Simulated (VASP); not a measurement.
# AlNi5 (P1) in VASP: relaxation of cell and atoms with PBE

Aim: the relaxation of cell and atoms of AlNi5 with PBE.

All numbers are computed with VASP 6.6.1; they aren't measurements. Logs are shortened: lines on timing, memory, paths and dates and some standing lists are left out, and cuts for length are marked.

## Step 1: The cell of the first run

The typed cell holds 12 atoms: a = 2.529 Å, b = 4.507 Å, c = 11.829 Å, α = 89.99°, β = 89.77°, γ = 90.52°.

## Step 2: Relaxation of cell and atoms, PBE, collinear spin, ferromagnetic start

File INCAR:

```
PREC = Accurate
ENCUT = 600
EDIFF = 1E-7
ISMEAR = 0
SIGMA = 0.2
LREAL = False
LASPH = True
NELM = 150
ALGO = Normal
ISIF = 3
LWAVE = False
LCHARG = False
ISPIN = 2
MAGMOM = 0 0 -0.66 -0.66 -0.2 -0.2 -0.2 -0.2 -0.66 -0.66 -0.77 -0.77
LORBIT = 11
LMAXMIX = 4
GGA = PE
IBRION = 2
NSW = 80
EDIFFG = -0.025
KPAR = 4
```

File KPOINTS:

```
regular mesh
0
Gamma
  8 6 2
```

File POSCAR:

```
AlNi5
1.0
    2.5284708906     -0.0115354343      0.0050110834
   -0.0199799583      4.5069889495      0.0002801029
    0.0233238193      0.0007527054     11.8294381031
Al Ni
2 10
Direct
    0.9679039574      0.0087438157     -0.0023217939
    0.5180470355      0.5079107009     -0.0004937424
    0.4570967563      0.1589835910      0.6702715619
    0.9989560668      0.6651752545      0.6652283621
    1.0197569169      0.3371845899      0.8381674453
    0.5349874721      0.8471556292      0.8358142975
    0.5137285301      0.1877860673      0.1652742291
    0.9931659559      0.6554170051      0.1629425142
    0.9986341424      0.3331944862      0.3321643348
    0.5188088093      0.8250239091      0.3338163532
    0.9859047913     -0.0088766697      0.5066643605
    0.4930095660      0.4823016209      0.4924720776
```

Potentials or basis: VASP PAW PBE potentials, release 64 (Al, Ni).

Launch:

```sh
$ cat potpaw_PBE.64/Al/POTCAR potpaw_PBE.64/Ni/POTCAR > POTCAR
$ mpirun -np 4 vasp_std > vasp.out
```

OUTCAR:

```text
PREC = Accurate
   ENCUT = 600
   EDIFF = 1E-7
   ISMEAR = 0
   LREAL = False
   LASPH = True
   NELM = 150
   ISIF = 3
   ISPIN = 2
   LORBIT = 11
   GGA = PE
   IBRION = 2
   NSW = 80
   EDIFFG = -0.025

 ion  position               nearest neighbor table
   1  0.968  0.009  0.998-   6 2.32   5 2.40   7 2.43   6 2.50   2 2.52   8 2.52   2 2.53   7 2.55
                             2 2.63   2 2.66
   2  0.518  0.508  1.000-   8 2.37   5 2.41   5 2.42   7 2.43   8 2.44   6 2.47   1 2.52   1 2.53
                             1 2.63   1 2.66
   3  0.457  0.159  0.670-  11 2.40   5 2.41   6 2.42  11 2.47   4 2.50  12 2.56   4 2.57   5 2.57
                             4 2.62   4 2.65
   4  0.999  0.665  0.665-  11 2.38   6 2.47   3 2.50   5 2.52  12 2.53  12 2.55   6 2.57   3 2.57
                             3 2.62   3 2.65
   5  0.020  0.337  0.838-   1 2.40   3 2.41   2 2.41   2 2.42   6 2.52   4 2.52   3 2.57   6 2.57
                             6 2.61   6 2.63
   6  0.535  0.847  0.836-   1 2.32   3 2.42   2 2.47   4 2.47   1 2.50   5 2.52   4 2.57   5 2.57
                             5 2.61   5 2.63
   7  0.514  0.188  0.165-   9 2.42   8 2.42   1 2.43   2 2.43   9 2.45   8 2.50   1 2.55  10 2.58
                             8 2.70   8 2.73
   8  0.993  0.655  0.163-   2 2.37   7 2.42   2 2.44  10 2.47   9 2.47   7 2.50   1 2.52  10 2.54
                             7 2.70   7 2.73
   9  0.999  0.333  0.332-  12 2.37  12 2.38   7 2.42   7 2.45   8 2.47  10 2.54  10 2.57  11 2.58
                            10 2.58  10 2.65
  10  0.519  0.825  0.334-  12 2.43   8 2.47  11 2.48   9 2.54   8 2.54  11 2.56   9 2.57   7 2.58
                             9 2.58   9 2.65
  11  0.986  0.991  0.507-   4 2.38   3 2.40   3 2.47  10 2.48  12 2.55  12 2.56  10 2.56   9 2.58
                            12 2.61  12 2.64
  12  0.493  0.482  0.492-   9 2.37   9 2.38  10 2.43   4 2.53   4 2.55  11 2.55  11 2.56   3 2.56
                            11 2.61  11 2.64

  LATTYP: Found a triclinic cell.
 ALAT       =     6.7436349173
 B/A-ratio  =     0.3749464793
 C/A-ratio  =     1.8772460525
 COS(alpha) =     0.0004915982
 COS(beta)  =     0.2383843481
 COS(gamma) =     0.7438812502

  Lattice vectors:

 A1 = (  -5.0369618229,  -4.4839180809,  -0.0103022697)
 A2 = (  -2.5284708906,   0.0115354343,  -0.0050110834)
 A3 = (  -0.0033438610,  -4.5077416549, -11.8297182060)

Analysis of symmetry for initial positions (statically):
=====================================================================
 Subroutine PRICEL returns:
 Original cell was already a primitive cell.

 Routine SETGRP: Setting up the symmetry group for a
 triclinic supercell.

 Subroutine GETGRP returns: Found  1 space group operations
 (whereof  1 operations were pure point group operations)
 out of a pool of  2 trial point group operations.

[... 195 lines left out ...]
  free energy    TOTEN  =       -63.05959279 eV

  energy without entropy =      -62.72209655  energy(sigma->0) =      -62.89084467

------------------------ aborting loop because EDIFF is reached ----------------------------------------

  FORCE on cell =-STRESS in cart. coord.  units (eV):
  Direction    XX          YY          ZZ          XY          YZ          ZX
  --------------------------------------------------------------------------------------
  -------------------------------------------------------------------------------------
  Total        4.8121121      0.8537781      5.2574396      0.6325031      0.9161466      0.4434444
  in kB       57.1937058     10.1474643     62.4865845      7.5175300     10.8887356      5.2704981
  external PRESSURE =      43.2759182 kB  Pullay stress =       0.0000000 kB
[... 119 lines left out ...]
  FREE ENERGIE OF THE ION-ELECTRON SYSTEM (eV)
  ---------------------------------------------------
  free  energy   TOTEN  =       -63.2889513350 eV

  energy  without entropy=      -62.9348042266  energy(sigma->0) =      -63.11187778

[... ionic steps 4 to 17 ...]

--------------------------------------- Ionic step       18  -------------------------------------------

 number of electron     106.0000017 magnetization      -4.1807661

------------------------ aborting loop because EDIFF is reached ----------------------------------------
[... 87 lines left out ...]
--------------------------------------- Ionic step       20  -------------------------------------------

 number of electron     106.0000018 magnetization      -4.1808136

 Free energy of the ion-electron system (eV)
  ---------------------------------------------------
  ext. energy  EPLUGINS =         0.00000000
  ---------------------------------------------------
  free energy    TOTEN  =       -63.42089684 eV

  energy without entropy =      -63.07491803  energy(sigma->0) =      -63.24790743

 E-fermi :   9.2704     XC(G=0): -12.7397

 val. band max:        9.2692352472   @ k =  -0.0000   0.1667   0.5000
 cond. band min:       9.2707181962   @ k =   0.1250   0.5000   0.0000
 fundamental gap:      0.0014829490
 Fermi energy:         9.2704021584

 spin component 1

 k-point     1 :       0.0000    0.0000    0.0000
  band No.  band energies     occupation
      1      -1.8062      1.00000
      2       1.0789      1.00000
      3       1.3139      1.00000
      4       3.6649      1.00000
      5       3.8947      1.00000
      6       4.1613      1.00000
[... 1621 lines left out ...]
     64      14.6068      0.00000
     65      15.1486      0.00000

 [... further k-points ...]

 spin component 2

 k-point     1 :       0.0000    0.0000    0.0000
  band No.  band energies     occupation
      1      -1.7866      1.00000
      2       1.1065      1.00000
      3       1.3362      1.00000
      4       3.6339      1.00000
      5       3.8538      1.00000
      6       4.1292      1.00000
[... 1662 lines left out ...]
  FREE ENERGIE OF THE ION-ELECTRON SYSTEM (eV)
  ---------------------------------------------------
  free  energy   TOTEN  =       -63.4208968351 eV

  energy  without entropy=      -63.0749180342  energy(sigma->0) =      -63.24790743

 reached required accuracy - stopping structural energy minimisation

 total charge

# of ion       s       p       d       tot
------------------------------------------
    1        0.420   0.455   0.000   0.875
    2        0.420   0.455   0.000   0.875
    3        0.477   0.448   8.301   9.226
    4        0.477   0.448   8.301   9.226
    5        0.481   0.498   8.376   9.355
    6        0.481   0.498   8.376   9.355
    7        0.481   0.498   8.376   9.355
    8        0.481   0.498   8.376   9.355
    9        0.477   0.448   8.301   9.226
   10        0.477   0.448   8.301   9.226
   11        0.479   0.461   8.296   9.235
   12        0.479   0.461   8.295   9.235
--------------------------------------------------
tot          5.629   5.618  83.298  94.545

 magnetization (x)

# of ion       s       p       d       tot
------------------------------------------
    1        0.001   0.003   0.000   0.004
    2        0.001   0.003   0.000   0.004
    3        0.004   0.018  -0.590  -0.568
    4        0.004   0.018  -0.590  -0.568
    5        0.003   0.012  -0.196  -0.181
    6        0.003   0.012  -0.196  -0.182
    7        0.003   0.012  -0.196  -0.181
    8        0.003   0.012  -0.196  -0.182
    9        0.004   0.018  -0.590  -0.568
   10        0.004   0.018  -0.590  -0.568
   11        0.005   0.022  -0.687  -0.660
   12        0.005   0.022  -0.688  -0.660
--------------------------------------------------
tot          0.042   0.167  -4.518  -4.310
```

CONTCAR:

```text
AlNi5
   1.00000000000000
     2.5738469076697457   -0.0001452943685560   -0.0001402966431249
    -0.0003277737994793    4.4467315980626827   -0.0051069985784893
    -0.0002422600336555   -0.0150494000487854   11.9664721264702045
  Al              Ni
     2    10
Direct
     0.9997110030465500    0.0001494933881050    0.0000222262771559
     0.4996209576068275    0.5000773755611120    0.9999732348844390
     0.5006364262778842    0.1665458002480585    0.6659013632613441
     0.0005555558357277    0.6665572039587786    0.6660230310156005
     0.9996225996353670    0.3325884339400620    0.8356056296732275
     0.5000160025271476    0.8325073187505084    0.8355726463330450
     0.5001282955987078    0.1676917567955433    0.1643876067849393
     0.0013202171019239    0.6675537841074982    0.1644554007900789
     0.9990488702047344    0.3334593106349617    0.3340014459170014
     0.4995791644916178    0.8333800433829730    0.3340175107166332
     0.9998468884595296    0.9997561987685999    0.5000852258007479
     0.4999140192139686    0.4997332805638015    0.4999546784457785

  0.00000000E+00  0.00000000E+00  0.00000000E+00
  0.00000000E+00  0.00000000E+00  0.00000000E+00
  0.00000000E+00  0.00000000E+00  0.00000000E+00
  0.00000000E+00  0.00000000E+00  0.00000000E+00
  0.00000000E+00  0.00000000E+00  0.00000000E+00
  0.00000000E+00  0.00000000E+00  0.00000000E+00
  0.00000000E+00  0.00000000E+00  0.00000000E+00
  0.00000000E+00  0.00000000E+00  0.00000000E+00
  0.00000000E+00  0.00000000E+00  0.00000000E+00
  0.00000000E+00  0.00000000E+00  0.00000000E+00
  0.00000000E+00  0.00000000E+00  0.00000000E+00
  0.00000000E+00  0.00000000E+00  0.00000000E+00
```

Wall time 69 min (4 MPI ranks of Intel Xeon 6975P-C (Granite Rapids), shared host); peak memory 0.84 GiB.

Results:

| Quantity | Value |
| --- | --- |
| Free energy | -63.4209 eV |
| Relaxed volume | 11.41 Å³/atom |
| Relaxed cell | a = 2.574 Å, b = 4.447 Å, c = 11.966 Å, α = 90.14°, β = 90.00°, γ = 90.01° |
| Space group after relaxing (to 0.1 Å) | P-3m1 (No. 164) |
| Energy gained by relaxing | 30.1 meV/atom |
| Ionic steps | 20 |
| Pressure after relaxing | 0.1 GPa |
| Largest force after relaxing | 0.016 eV/Å |
| Net moment | -4.18 μB per cell |
| Site moments | Al +0.00; Ni -0.57, -0.18, -0.66 (each value once) μB |
| Valence electrons inside the program's atomic spheres | Al 0.88; Ni 9.23, 9.36 (each value once) |

Forces on the atoms (eV/Å):
```
Al   0.001 -0.005 -0.002
Al   0.007  0.005  0.003
Ni  -0.005  0.000  0.009
Ni  -0.003 -0.004 -0.008
Ni   0.004 -0.002 -0.004
Ni  -0.001  0.006  0.003
Ni   0.001 -0.006  0.002
Ni  -0.015  0.001 -0.007
Ni   0.007 -0.003  0.005
Ni   0.003  0.005  0.006
Ni   0.002  0.001 -0.012
Ni  -0.001  0.004  0.005
```

Step by step:
| step | energy change (eV) | largest force (eV/Å) | pressure (GPa) | volume (Å³) |
| --- | --- | --- | --- | --- |
| 1 | 0.0000 | 1.0521 | 4.33 | 134.80 |
| 2 | -0.2271 | 0.3987 | -4.12 | 140.79 |
| 3 | -0.2294 | 0.4409 | -3.40 | 140.20 |
| 4 | -0.3217 | 0.2569 | -0.02 | 137.16 |
| 5 | -0.3228 | 0.2598 | 0.40 | 136.81 |
| 6 | -0.3387 | 0.1844 | 0.15 | 136.97 |
| 7 | -0.3475 | 0.1825 | -0.16 | 137.21 |
| 8 | -0.3533 | 0.1142 | 0.10 | 136.98 |
| 9 | -0.3538 | 0.1686 | 0.19 | 136.89 |
| 10 | -0.3569 | 0.0574 | -0.13 | 137.14 |
| 11 | -0.3570 | 0.0601 | -0.20 | 137.20 |
| 12 | -0.3586 | 0.0538 | 0.15 | 136.91 |
| 13 | -0.3588 | 0.0607 | 0.33 | 136.78 |
| 14 | -0.3598 | 0.0602 | -0.04 | 137.06 |
| 15 | -0.3599 | 0.0643 | -0.11 | 137.13 |
| 16 | -0.3604 | 0.0372 | -0.05 | 137.07 |
| 17 | -0.3606 | 0.0373 | 0.05 | 136.99 |
| 18 | -0.3610 | 0.0265 | 0.02 | 137.04 |
| 19 | -0.3611 | 0.0257 | -0.09 | 137.12 |
| 20 | -0.3613 | 0.0163 | 0.11 | 136.96 |

Final structure:
```xyz
12
Lattice="2.5738 -0.0001 -0.0001 -0.0003 4.4467 -0.0051 -0.0002 -0.0150 11.9665" Properties=species:S:1:pos:R:3 pbc="T T T"
Al    2.5731    0.0005    0.0001
Al    1.2855    2.2086   11.9635
Ni    1.2883    0.7305    7.9676
Ni    0.0010    2.9540    7.9665
Ni    2.5726    1.4662    9.9974
Ni    1.2865    3.6893    9.9945
Ni    1.2872    0.7431    1.9662
Ni    0.0031    2.9660    1.9645
Ni    2.5712    1.4776    3.9950
Ni    1.2855    3.7007    3.9927
Ni    2.5730    4.4380    5.9790
Ni    1.2864    2.2146    5.9801
```
